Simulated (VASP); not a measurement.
# Re (Pm-3n) in VASP: a series of runs

Re is run at these levels: RPBE; tasks: single point, relaxation of cell and atoms.

Program: VASP 6.6.1. These are calculated values, not measurements. Logs are shortened: lines on timing, memory, paths and dates and some standing lists are left out, and cuts for length are marked.

## (1) The cell of the first run

The structure is cubic, space group Pm-3n (No. 223). The conventional cell has a = 4.971 Å, b = 4.971 Å, c = 4.971 Å, α = 90.00°, β = 90.00°, γ = 90.00°. Within 3.7 Å of Re (site symmetry m-3) lie 12 Re at 2.78 Å. Within 3.3 Å of Re (site symmetry -4m2) lie 14 Re at 2.49 to 3.04 Å.

## (2) Single point, RPBE

File INCAR:

```
SYSTEM = Re
ALGO = Normal
EDIFF = 1E-6
ENCUT = 520
GGA = RP
ISIF = 2
ISMEAR = -1
LASPH = .True.
LCHARG = .False.
LREAL = .False.
LWAVE = .False.
NBANDS = 38
NELM = 100
PREC = Accurate
SIGMA = 0.1
```

File KPOINTS:

```
k-points
0
Gamma
  5 5 5
  0 0 0
```

File POSCAR:

```
Re
1.0
    4.9705982281      0.0000000000      0.0000000000
    0.0000000000      4.9705982281      0.0000000000
    0.0000000000      0.0000000000      4.9705982281
Re
8
Direct
    1.0000000000      0.0000000000      0.0000000000
    0.5000000000      0.5000000000      0.5000000000
    0.2500000000      0.0000000000      0.5000000000
    0.7500000000      1.0000000000      0.5000000000
    0.5000000000      0.2500000000      1.0000000000
    0.5000000000      0.7500000000      1.0000000000
    0.0000000000      0.5000000000      0.2500000000
    0.0000000000      0.5000000000      0.7500000000
```

Potentials or basis: VASP PAW PBE potentials, release 64 (Re).

On the command line:

```console
> cat potpaw_PBE.64/Re/POTCAR > POTCAR
> mpirun -np 1 vasp_std > vasp.out
```

OUTCAR:

```text
SYSTEM = Re
   EDIFF = 1E-6
   ENCUT = 520
   GGA = RP
   ISIF = 2
   ISMEAR = -1
   LASPH = .True.
   LREAL = .False.
   NELM = 100
   PREC = Accurate

 ion  position               nearest neighbor table
   1  0.000  0.000  0.000-   3 2.78   4 2.78   5 2.78   6 2.78   7 2.78   8 2.78   3 2.78   4 2.78
                             7 2.78   8 2.78   5 2.78   6 2.78
   2  0.500  0.500  0.500-   3 2.78   4 2.78   5 2.78   6 2.78   7 2.78   8 2.78   5 2.78   6 2.78
                             3 2.78   4 2.78   7 2.78   8 2.78
   3  0.250  0.000  0.500-   4 2.49   4 2.49   1 2.78   1 2.78   2 2.78   2 2.78   8 3.04   5 3.04
                             5 3.04   6 3.04   6 3.04   7 3.04   8 3.04   7 3.04
   4  0.750  0.000  0.500-   3 2.49   3 2.49   1 2.78   1 2.78   2 2.78   2 2.78   8 3.04   5 3.04
                             5 3.04   6 3.04   6 3.04   7 3.04   8 3.04   7 3.04
   5  0.500  0.250  0.000-   6 2.49   6 2.49   1 2.78   2 2.78   2 2.78   1 2.78   8 3.04   4 3.04
                             3 3.04   4 3.04   3 3.04   7 3.04   7 3.04   8 3.04
   6  0.500  0.750  0.000-   5 2.49   5 2.49   1 2.78   2 2.78   2 2.78   1 2.78   8 3.04   4 3.04
                             3 3.04   4 3.04   3 3.04   7 3.04   7 3.04   8 3.04
   7  0.000  0.500  0.250-   8 2.49   8 2.49   1 2.78   2 2.78   1 2.78   2 2.78   3 3.04   4 3.04
                             5 3.04   3 3.04   4 3.04   6 3.04   5 3.04   6 3.04
   8  0.000  0.500  0.750-   7 2.49   7 2.49   1 2.78   2 2.78   1 2.78   2 2.78   3 3.04   4 3.04
                             5 3.04   3 3.04   4 3.04   6 3.04   5 3.04   6 3.04

  LATTYP: Found a simple cubic cell.
 ALAT       =     4.9705982281

  Lattice vectors:

 A1 = (   4.9705982281,   0.0000000000,   0.0000000000)
 A2 = (   0.0000000000,   4.9705982281,   0.0000000000)
 A3 = (   0.0000000000,   0.0000000000,   4.9705982281)

Analysis of symmetry for initial positions (statically):
=====================================================================
 Subroutine PRICEL returns:
 Original cell was already a primitive cell.

 Routine SETGRP: Setting up the symmetry group for a
 simple cubic supercell.

 Subroutine GETGRP returns: Found 48 space group operations
 (whereof 24 operations were pure point group operations)
 out of a pool of 48 trial point group operations.

The static configuration has the point symmetry T_h .
 The point group associated with its full space group is O_h .

Analysis of symmetry for dynamics (positions and initial velocities):
=====================================================================
 Subroutine PRICEL returns:
 Original cell was already a primitive cell.

 Routine SETGRP: Setting up the symmetry group for a
 simple cubic supercell.

[... 111 lines left out ...]
   TEBEG  =    0.0;   TEEND  =   0.0 temperature during run
   PSTRESS=    0.0 pullay stress
   NELECT =      56.0000    total number of electrons
   NUPDOWN=      -1.0000    fix difference up-down
   EMIN   =  10.00;   EMAX   =-10.00  energy-range for DOS
   EFERMI =   0.00;   METHOD = LEGACY
   ISMEAR =    -1;   SIGMA  =   0.10  broadening in eV -4-tet -1-fermi 0-gaus
   EFERMI_NEDOS =   21; number of points for ismear=-14 and -15
   IALGO  =     38    algorithm
   IMIX   =      4    mixing-type and parameters
     AMIX     =   0.40;   BMIX     =  1.00
     AMIX_MAG =   1.60;   BMIX_MAG =  1.00
  volume/ion in A,a.u.               =      15.35       103.59
  Fermi-wavevector in a.u.,A,eV,Ry     =   1.260072  2.381192 21.603093  1.587783
  Thomas-Fermi vector in A             =   2.393600
   LORBIT       =      0    0 simple, 1 ext, 2 COOP (PROOUT), +10 PAW based schemes
   GGA     = RP    functional components
   LHFCALC =     F    Hartree Fock is set to
   AEXX    =    0.0000 exact exchange contribution
   IVDW    =     0    specifies the selected vdW correction
   LEPSILON=     F    determine dielectric tensor
   LRPA    =     F    only Hartree local field effects (RPA)
 non-spin polarized calculation
  energy-cutoff  :      520.00
  volume of cell :      122.81
 maximum number of plane-waves:      3322
 NGX is ok and might be reduce to    40

 number of electron      56.0000007 magnetization

 Free energy of the ion-electron system (eV)
  ---------------------------------------------------
  ext. energy  EPLUGINS =         0.00000000
  ---------------------------------------------------
  free energy    TOTEN  =       -93.31436297 eV

  energy without entropy =      -93.01821070  energy(sigma->0) =      -93.16628683

 E-fermi :   8.1267     XC(G=0): -13.4545

 val. band max:        8.1161057300   @ k =   0.4000   0.2000   0.2000
 cond. band min:       8.1282297348   @ k =   0.4000   0.0000   0.0000
 fundamental gap:      0.0121240048
 Fermi energy:         8.1267108458

 k-point     1 :       0.0000    0.0000    0.0000
  band No.  band energies     occupation
      1      -2.0991      2.00000
      2       1.1670      2.00000
      3       1.1670      2.00000
      4       2.2563      2.00000
      5       2.6246      2.00000
      6       2.6246      2.00000
[... 399 lines left out ...]
     37      10.1797      0.00000
     38      10.1869      0.00000

------------------------ aborting loop because EDIFF is reached ----------------------------------------

  FORCE on cell =-STRESS in cart. coord.  units (eV):
  Direction    XX          YY          ZZ          XY          YZ          ZX
  --------------------------------------------------------------------------------------
  -------------------------------------------------------------------------------------
  Total       -0.7180217     -0.7180217     -0.7180217      0.0000000     -0.0000000      0.0000000
  in kB       -9.3674674     -9.3674674     -9.3674674      0.0000000     -0.0000000      0.0000000
  external PRESSURE =      -9.3674674 kB  Pullay stress =       0.0000000 kB

 VOLUME and BASIS-vectors are now :
 -----------------------------------------------------------------------------
  energy-cutoff  :      520.00
  volume of cell :      122.81
      direct lattice vectors                 reciprocal lattice vectors
     4.970598228  0.000000000  0.000000000     0.201183027  0.000000000  0.000000000
     0.000000000  4.970598228  0.000000000     0.000000000  0.201183027  0.000000000
     0.000000000  0.000000000  4.970598228     0.000000000  0.000000000  0.201183027

 POSITION                                       TOTAL-FORCE (eV/Angst)
 -----------------------------------------------------------------------------------
      0.00000      0.00000      0.00000         0.000000      0.000000      0.000000
      2.48530      2.48530      2.48530         0.000000      0.000000      0.000000
      1.24265      0.00000      2.48530         0.000000      0.000000     -0.000000
      3.72795      0.00000      2.48530        -0.000000     -0.000000     -0.000000
      2.48530      1.24265      0.00000         0.000000      0.000000      0.000000
      2.48530      3.72795      0.00000         0.000000     -0.000000     -0.000000
      0.00000      2.48530      1.24265         0.000000      0.000000      0.000000
      0.00000      2.48530      3.72795        -0.000000     -0.000000     -0.000000
 -----------------------------------------------------------------------------------
    total drift:                               -0.000000     -0.000000     -0.000000

  FREE ENERGIE OF THE ION-ELECTRON SYSTEM (eV)
  ---------------------------------------------------
  free  energy   TOTEN  =       -93.3143629702 eV

  energy  without entropy=      -93.0182106973  energy(sigma->0) =      -93.16628683
```

OSZICAR:

```text
N       E                     dE             d eps       ncg     rms          rms(c)
DAV:   1     0.930664216688E+03    0.93066E+03   -0.18478E+04  1186   0.182E+03
DAV:   2     0.549612082697E+02   -0.87570E+03   -0.81532E+03  1276   0.154E+03
DAV:   3    -0.745831584334E+02   -0.12954E+03   -0.11916E+03  1502   0.789E+02
DAV:   4    -0.957474176999E+02   -0.21164E+02   -0.19657E+02  1474   0.244E+02
DAV:   5    -0.983210745881E+02   -0.25737E+01   -0.24543E+01  1354   0.923E+01    0.742E+01
DAV:   6    -0.946651323500E+02    0.36559E+01   -0.88432E+00  1358   0.456E+01    0.312E+01
DAV:   7    -0.936580620085E+02    0.10071E+01   -0.60393E+00  1514   0.426E+01    0.795E+00
DAV:   8    -0.933339310154E+02    0.32413E+00   -0.19757E+00  1490   0.264E+01    0.162E+00
DAV:   9    -0.933202630462E+02    0.13668E-01   -0.15352E-01  1288   0.609E+00    0.132E+00
DAV:  10    -0.933163884727E+02    0.38746E-02   -0.41364E-02  1490   0.190E+00    0.575E-01
DAV:  11    -0.933141941644E+02    0.21943E-02   -0.13716E-02  1504   0.206E+00    0.961E-02
DAV:  12    -0.933143322959E+02   -0.13813E-03   -0.12099E-03  1290   0.432E-01    0.261E-02
DAV:  13    -0.933143697649E+02   -0.37469E-04   -0.23657E-04  1480   0.972E-02    0.266E-02
DAV:  14    -0.933143635204E+02    0.62445E-05   -0.38125E-05  1096   0.867E-02    0.232E-02
DAV:  15    -0.933143629702E+02    0.55025E-06   -0.70677E-06   824   0.263E-02
   1 F= -.93314363E+02 E0= -.93166287E+02  d E =-.296152E+00
```

stdout:

```text
POSCAR found type information on POSCAR Re
 POSCAR found :  1 types and       8 ions
 scaLAPACK will be used
 -----------------------------------------------------------------------------
|                                                                             |
|                                                                             |
|     You enforced a specific xc type in the INCAR file but a different       |
|     I HOPE YOU KNOW WHAT YOU ARE DOING!                                     |
|                                                                             |
 -----------------------------------------------------------------------------

 LDA part: xc-table for (Slater+PW92), standard interpolation
 POSCAR, INCAR and KPOINTS ok, starting setup
 FFT: planning ... GRIDC
 FFT: planning ... GRID_SOFT
 FFT: planning ... GRID
 WAVECAR not read
 entering main loop
```

Wall time 33 s (1 thread of Intel Xeon 6975P-C (Granite Rapids), shared host); peak memory 0.25 GiB.

Results:

- Free energy: -93.3144 eV
- Pressure: -0.9 GPa
- Band gap on the k mesh: zero (bands 28 and 29 overlap by 0.47 eV)

Caveat: the PAW data sets were made with another functional, which shifts forces and pressure a little; spin-orbit coupling is left out, which moves the levels of the heavy elements.

## (3) Single point, RPBE

File INCAR:

```
SYSTEM = Re
PREC = Accurate
ENCUT = 520
EDIFF = 1E-7
ISMEAR = -1
SIGMA = 0.1
LREAL = .False.
LASPH = .True.
NELM = 60
ALGO = Normal
ISIF = 2
LWAVE = .False.
LCHARG = .True.
GGA = RP
LELF = .True.
LVHAR = .True.
NBANDS = 38
```

File KPOINTS:

```
regular mesh
0
Gamma
  7 7 7
  0 0 0
```

POSCAR is that of step 2.

Potentials or basis: VASP PAW PBE potentials, release 64 (Re).

On the command line:

```console
> cat potpaw_PBE.64/Re/POTCAR > POTCAR
> mpirun -np 1 vasp_std > vasp.out
```

OUTCAR:

```text
SYSTEM = Re
   PREC = Accurate
   ENCUT = 520
   EDIFF = 1E-7
   ISMEAR = -1
   LREAL = .False.
   LASPH = .True.
   NELM = 60
   ISIF = 2
   GGA = RP

 ion  position               nearest neighbor table
   1  0.000  0.000  0.000-   3 2.78   4 2.78   5 2.78   6 2.78   7 2.78   8 2.78   3 2.78   4 2.78
                             7 2.78   8 2.78   5 2.78   6 2.78
   2  0.500  0.500  0.500-   3 2.78   4 2.78   5 2.78   6 2.78   7 2.78   8 2.78   5 2.78   6 2.78
                             3 2.78   4 2.78   7 2.78   8 2.78
   3  0.250  0.000  0.500-   4 2.49   4 2.49   1 2.78   1 2.78   2 2.78   2 2.78   8 3.04   5 3.04
                             5 3.04   6 3.04   6 3.04   7 3.04   8 3.04   7 3.04
   4  0.750  0.000  0.500-   3 2.49   3 2.49   1 2.78   1 2.78   2 2.78   2 2.78   8 3.04   5 3.04
                             5 3.04   6 3.04   6 3.04   7 3.04   8 3.04   7 3.04
   5  0.500  0.250  0.000-   6 2.49   6 2.49   1 2.78   2 2.78   2 2.78   1 2.78   8 3.04   4 3.04
                             3 3.04   4 3.04   3 3.04   7 3.04   7 3.04   8 3.04
   6  0.500  0.750  0.000-   5 2.49   5 2.49   1 2.78   2 2.78   2 2.78   1 2.78   8 3.04   4 3.04
                             3 3.04   4 3.04   3 3.04   7 3.04   7 3.04   8 3.04
   7  0.000  0.500  0.250-   8 2.49   8 2.49   1 2.78   2 2.78   1 2.78   2 2.78   3 3.04   4 3.04
[... 210 lines left out ...]
      6       2.6394      2.00000
[... 809 lines left out ...]
     37      10.3909      0.00000
     38      10.5097      0.00000

------------------------ aborting loop because EDIFF is reached ----------------------------------------

  FORCE on cell =-STRESS in cart. coord.  units (eV):
  Direction    XX          YY          ZZ          XY          YZ          ZX
  --------------------------------------------------------------------------------------
  -------------------------------------------------------------------------------------
  Total       -0.6151070     -0.6151070     -0.6151070     -0.0000000     -0.0000000     -0.0000000
  in kB       -8.0248193     -8.0248193     -8.0248193     -0.0000000     -0.0000000     -0.0000000
  external PRESSURE =      -8.0248193 kB  Pullay stress =       0.0000000 kB

 VOLUME and BASIS-vectors are now :
 -----------------------------------------------------------------------------
  energy-cutoff  :      520.00
  volume of cell :      122.81
      direct lattice vectors                 reciprocal lattice vectors
     4.970598228  0.000000000  0.000000000     0.201183027  0.000000000  0.000000000
     0.000000000  4.970598228  0.000000000     0.000000000  0.201183027  0.000000000
     0.000000000  0.000000000  4.970598228     0.000000000  0.000000000  0.201183027

 POSITION                                       TOTAL-FORCE (eV/Angst)
 -----------------------------------------------------------------------------------
      0.00000      0.00000      0.00000         0.000000     -0.000000     -0.000000
      2.48530      2.48530      2.48530         0.000000     -0.000000     -0.000000
      1.24265      0.00000      2.48530        -0.000000     -0.000000     -0.000000
      3.72795      0.00000      2.48530         0.000000      0.000000      0.000000
      2.48530      1.24265      0.00000         0.000000     -0.000000      0.000000
      2.48530      3.72795      0.00000        -0.000000     -0.000000     -0.000000
      0.00000      2.48530      1.24265         0.000000     -0.000000      0.000000
      0.00000      2.48530      3.72795         0.000000      0.000000     -0.000000
 -----------------------------------------------------------------------------------
    total drift:                               -0.000000     -0.000000     -0.000000

  FREE ENERGIE OF THE ION-ELECTRON SYSTEM (eV)
  ---------------------------------------------------
  free  energy   TOTEN  =       -93.3548153419 eV

  energy  without entropy=      -93.0799191829  energy(sigma->0) =      -93.21736726
```

OSZICAR:

```text
N       E                     dE             d eps       ncg     rms          rms(c)
DAV:   1     0.106956778154E+04    0.10696E+04   -0.17101E+04  2184   0.182E+03
DAV:   2     0.596742738022E+02   -0.10099E+04   -0.95376E+03  2450   0.161E+03
DAV:   3    -0.735413211252E+02   -0.13322E+03   -0.12234E+03  2956   0.822E+02
DAV:   4    -0.956963983034E+02   -0.22155E+02   -0.20560E+02  2972   0.237E+02
DAV:   5    -0.981722498108E+02   -0.24759E+01   -0.23078E+01  2578   0.986E+01    0.742E+01
DAV:   6    -0.946693682124E+02    0.35029E+01   -0.10109E+01  2776   0.436E+01    0.313E+01
DAV:   7    -0.936587312351E+02    0.10106E+01   -0.60540E+00  3032   0.416E+01    0.753E+00
DAV:   8    -0.933734114114E+02    0.28532E+00   -0.18397E+00  2986   0.251E+01    0.165E+00
DAV:   9    -0.933587634481E+02    0.14648E-01   -0.15271E-01  2544   0.594E+00    0.123E+00
DAV:  10    -0.933562825148E+02    0.24809E-02   -0.37176E-02  3032   0.170E+00    0.590E-01
DAV:  11    -0.933546504083E+02    0.16321E-02   -0.12194E-02  3008   0.186E+00    0.690E-02
DAV:  12    -0.933547828980E+02   -0.13249E-03   -0.11842E-03  2560   0.406E-01    0.424E-02
DAV:  13    -0.933548131215E+02   -0.30223E-04   -0.21008E-04  2816   0.758E-02    0.105E-02
DAV:  14    -0.933548145865E+02   -0.14651E-05   -0.51114E-05  2968   0.584E-02    0.761E-03
DAV:  15    -0.933548152154E+02   -0.62891E-06   -0.12128E-05  2232   0.236E-02    0.174E-03
DAV:  16    -0.933548152430E+02   -0.27528E-07   -0.30767E-06  1616   0.943E-03    0.449E-03
DAV:  17    -0.933548153943E+02   -0.15137E-06   -0.96568E-07  1600   0.588E-03    0.134E-03
DAV:  18    -0.933548153419E+02    0.52381E-07   -0.37389E-07  1576   0.906E-03
   1 F= -.93354815E+02 E0= -.93217367E+02  d E =-.274896E+00
```

stdout:

```text
POSCAR found type information on POSCAR Re
 POSCAR found :  1 types and       8 ions
 scaLAPACK will be used
 -----------------------------------------------------------------------------
|                                                                             |
|                                                                             |
|     You enforced a specific xc type in the INCAR file but a different       |
|     I HOPE YOU KNOW WHAT YOU ARE DOING!                                     |
|                                                                             |
 -----------------------------------------------------------------------------

 LDA part: xc-table for (Slater+PW92), standard interpolation
 POSCAR, INCAR and KPOINTS ok, starting setup
 FFT: planning ... GRIDC
 FFT: planning ... GRID_SOFT
 FFT: planning ... GRID
 WAVECAR not read
 entering main loop
```

Wall time 71 s (1 thread of Intel Xeon 6975P-C (Granite Rapids), shared host); peak memory 0.26 GiB.

What came out:

| Quantity | Value |
| --- | --- |
| Free energy | -93.3548 eV |
| Pressure | -0.8 GPa |
| Band gap on the k mesh | zero (bands 28 and 29 overlap by 0.31 eV) |

Levels at points of the mesh, in eV from the Fermi level:
| k point | band 24 | band 25 | band 26 | band 27 | band 28 | band 29 | band 30 | band 31 | band 32 | band 33 |
| --- | --- | --- | --- | --- | --- | --- | --- | --- | --- | --- |
| (0.00, 0.00, 0.00) | -1.73 | -1.73 | 0.16 | 0.16 | 0.16 | 0.21 | 0.21 | 0.21 | 0.50 | 0.50 |

Caveat: the PAW data sets were made with another functional, which shifts forces and pressure a little; spin-orbit coupling is left out, which moves the levels of the heavy elements.

(Continued in part 2 of 2.)
